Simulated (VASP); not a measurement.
Here is a VASP 6.6.1 calculation.

The input INCAR:

```
SYSTEM = Ge
ALGO = Normal
EDIFF = 1E-6
ENCUT = 500
GGA = PE
GGA_COMPAT = .FALSE.
ISIF = 2
ISMEAR = 0
LASPH = .TRUE.
LCHARG = .TRUE.
LELF = .TRUE.
LREAL = .FALSE.
LVHAR = .TRUE.
LWAVE = .FALSE.
NBANDS = 21
NELM = 120
PREC = Accurate
SIGMA = 0.1
```

KPOINTS

```
k-points
0
G
  12 12 12
  0 0 0
```

File POSCAR:

```
Ge
1.0
    0.0000000000      2.8805274206      2.8805274206
    2.8805274206      0.0000000000      2.8805274206
    2.8805274206      2.8805274206      0.0000000000
Ge
2
Direct
    0.0000000000      0.0000000000      0.0000000000
    0.2500000000      0.2500000000      0.2500000000
```

Potentials or basis: VASP PAW PBE potentials, release 64 (Ge_d).

Command:

```console
$ cat potpaw_PBE.64/Ge_d/POTCAR > POTCAR
$ mpirun -np 1 vasp_std > vasp.out
```

Question: What does it give for the pressure?

Answer: -0.1 GPa.

Question: Predict the band gap on the k mesh.

Answer: Zero (filled and empty bands touch).

Caveat: semilocal functionals underestimate gaps, and a narrow one can read as zero.

Run time: the PBE single point behind this (2 atoms in its input) took 58 s on one MPI rank of Intel Xeon (Emerald Rapids). The host was shared, so the time is rough.
